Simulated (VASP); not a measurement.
Wanted: the native input for a VASP 6.6.1 run.

| Item | Value |
| --- | --- |
| Task | single point |
| Functional | PBE |
| Potentials or basis | VASP PAW PBE potentials, release 64 (Ga_d, N, Cu, H) |
| Cutoff | 520 eV |
| k mesh | 1 × 1 × 1, shifted |
| Occupations | gaussian, width 0.01 eV |
| Spin | collinear spin |
| Fixed moment | 1 μB |
| Dipole correction | no |
| Further INCAR settings | LREAL = Auto; ALGO = Normal; EDIFF = 1e-06; NBANDS = 170 |

The structure of Ga15CuHN16 (a cell with a defect) lies in POSCAR:

```
Ga15CuHN16
1.0
    6.4372426918      0.0000000000      0.0000000000
   -3.2186213459      5.5748157015      0.0000000000
    0.0000000000      0.0000000000     10.4870679887
Ga N Cu H
15 16 1 1
Direct
    0.3457928002      0.1731303235      0.2413543026
    0.1659906239      0.3462834559      0.5055211062
    0.3362667397      0.1613626536      0.7496188609
    0.1682393314      0.3348983046      0.9998144358
    0.3372825626      0.6690041630      0.2489915959
    0.1626326344      0.8192512504      0.5051134615
    0.3385649289      0.6637784392      0.7522481046
    0.1683188639      0.8339837684      0.9988024501
    0.8372480605      0.1719797582      0.2520415932
    0.8359991488      0.1602482410      0.7515532308
    0.6698389339      0.3344567654      0.9976568413
    0.8379485376      0.6720781834      0.2479044733
    0.6671031151      0.8392083031      0.5008398782
    0.8329190637      0.6581228987      0.7505478627
    0.6688685042      0.8354422920      1.0007921676
    0.2736776110      0.1371722036      0.4267114895
    0.1710131965      0.3367296331      0.1880467873
    0.3349590198      0.1674341674      0.9390196384
    0.1707803593      0.3310239996      0.6911261343
    0.3362112521      0.6702497672      0.4383717698
    0.1722261953      0.8360546924      0.1864823464
    0.3363136698      0.6677535132      0.9392691502
    0.1674528351      0.8268957080      0.6911725704
    0.8335314613      0.1717952230      0.4413893547
    0.6758072540      0.3395981432      0.1864517314
    0.8365860591      0.1665660504      0.9395909566
    0.6670009851      0.3214315575      0.6942879635
    0.8368370029      0.6831589635      0.4322878283
    0.6700177006      0.8386053026      0.1886510793
    0.8351128581      0.6679008589      0.9390067734
    0.6696496331      0.8283834791      0.6893037523
    0.7098528917      0.3716914807      0.5109053467
    0.0939719406      0.0414001280      0.3953157019
```

The input as run:

INCAR

```
SYSTEM = Ga15CuHN16
ALGO     = Normal         ! electronic algorithm
EDIFF    = 1E-6           ! SCF threshold, eV
ENCUT    = 520            ! plane-wave cutoff, eV
GGA      = PE             ! functional
ISIF     = 2              ! what is computed and relaxed
ISMEAR   = 0              ! smearing method
ISPIN    = 2              ! spin polarisation
LASPH    = .TRUE.         ! aspherical terms in the spheres
LCHARG   = .TRUE.         ! write CHGCAR
LELF     = .TRUE.         ! ELF
LMAXMIX  = 4              ! l up to which the mixer works
LORBIT   = 11             ! projections on sites
LREAL    = Auto         
LVHAR    = .TRUE.       
LWAVE    = .FALSE.        ! write WAVECAR
MAGMOM   = 0 0 0 0 0 0 0 0 0 0 0 0 0 0 0 0.01 0.01 0.01 0 0 0 0 0 0.18 0 0 0.1 0.06 0.01 0.01 0 0.5 0 ! initial moments
NBANDS   = 170            ! bands
NELM     = 150            ! most SCF steps
NUPDOWN  = 1.0            ! fixed moment
PREC     = Accurate       ! precision mode
SIGMA    = 0.01           ! smearing width, eV
```

KPOINTS

```
Automatic mesh
0
Gamma
  1 1 1
  0.25 0.25 0.25
```

Potentials or basis: VASP PAW PBE potentials, release 64 (Ga_d, N, Cu, H).

Run with:

```sh
$ cat potpaw_PBE.64/Ga_d/POTCAR potpaw_PBE.64/N/POTCAR potpaw_PBE.64/Cu/POTCAR potpaw_PBE.64/H/POTCAR > POTCAR
$ mpirun -np 1 vasp_std > vasp.out
```

It gave:

```
Pressure                                              : 1.6 GPa
Largest force                                         : 0.277 eV/Å
Net moment                                            : 1.00 μB per cell
Site moments                                          : Ga +0.00, -0.00, +0.01 (each value once); N +0.01, -0.00, +0.00, +0.14, +0.11, +0.04 (each value once); Cu +0.48; H +0.00 μB
Valence electrons inside the program's atomic spheres : Ga 11.83, 11.84, 11.82, 11.81, 11.85, 11.79 (each value once); N 3.80, 3.72, 3.71, 3.73, 3.69, 3.70 (each value once); Cu 9.98; H 0.70
```

Caveat: the k points lie up to 0.56 Å⁻¹ apart; the total moment is fixed, so each spin has its own Fermi level and the state may be an excited one.

Wall time 26 min on 1 thread of Intel(R) Xeon(R) Platinum 8488C (Sapphire Rapids), on a shared host, peak memory 0.89 GiB.
